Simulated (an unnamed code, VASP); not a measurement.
# NiO in VASP and in the unnamed code

```
Ni O
1.0
    -1.47585   -0.85208   -2.40567
     1.47585    0.85208   -4.81134
     1.47585   -2.55624    0.00000
Ni O
2 2
Direct
  0.00000 0.00000 0.00000
  0.00000 0.50000 0.50000
  0.50000 0.00000 0.50000
  0.50000 0.50000 0.00000
```

Alike in both runs: task single point; functional PBE; k mesh 9 × 5 × 7; occupations gaussian, width 0.05 eV; collinear spin; Hubbard terms Ni d U = 6.2 eV.

```csv
,VASP,unnamed code
version,VASP 6.6.1,unnamed code
potentials or method,"VASP PAW PBE potentials, release 64 (Ni, O)","PAW, plane waves, scalar-relativistic"
plane-wave cutoff (eV),520,420
valence electrons in the cell,32,48
```

The unnamed code gave:

* pressure (GPa): 14.5
* traceless stress, the component that is largest in VASP (GPa): 0.21
* net moment per atom (μB): 0.00
* size of the moment on the site where the two differ most (μB): 1.73

**Question.** What did VASP give for the same quantities?

**Answer.** Pressure (GPa): 3.6; traceless stress, the component that is largest in VASP (GPa): 0.23; net moment per atom (μB): 0.00; size of the moment on the site where the two differ most (μB): 1.84.

Site moments also hang on the region over which each program counts them. The programs project onto different local orbitals, so the same U acts differently, and such runs can settle in different states. VASP's potentials hold 32 valence electrons a cell and the unnamed code's 48, so a difference there can come from the potentials and not from the codes.
